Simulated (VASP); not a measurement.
**ThH: single point with PBEsol**

Crystal: ThH.

```
Th H
1.0
     0.00000    2.52113    2.52113
     2.52113    0.00000    2.52113
     2.52113    2.52113    0.00000
Th H
1 1
Cartesian
  2.5211 2.5211 2.5211
  0.0000 0.0000 0.0000
```

```json
{"Program": "VASP 6.6.1", "Task": "single point", "Functional": "PBEsol", "Potentials or basis": "VASP PAW PBE potentials, release 64 (Th, H)", "Cutoff": "500 eV", "k mesh": "10 × 10 × 10", "Occupations": "gaussian, width 0.05 eV", "Spin": "no spin polarisation"}
```

* Pressure: 4.2 GPa
* Band gap on the k mesh: zero (an odd number of electrons rules out a gap without spin polarisation)

Levels at points of the mesh, in eV from the Fermi level:
```
           k point  band 4  band 5  band 6  band 7  band 8  band 9
(0.00, 0.00, 0.00)  -16.52   -7.81    0.38    0.80    0.80    0.80
(0.50, 0.00, 0.00)  -16.84   -3.81   -3.58    0.10    0.10    1.42
(0.50, 0.50, 0.00)  -17.44   -7.31   -2.85    1.88    1.88    1.97
```

It took 18 s on 1 thread of AMD EPYC 7R13 Processor (Zen 3), on a shared host, peak memory 0.15 GiB.

Caveat: the cell stands under pressure; the PAW data sets were made with another functional, which shifts forces and pressure a little; spin-orbit coupling is left out, which moves the levels of the heavy elements; an odd number of electrons without spin polarisation forces a metal; a magnetic or distorted state may lie lower.
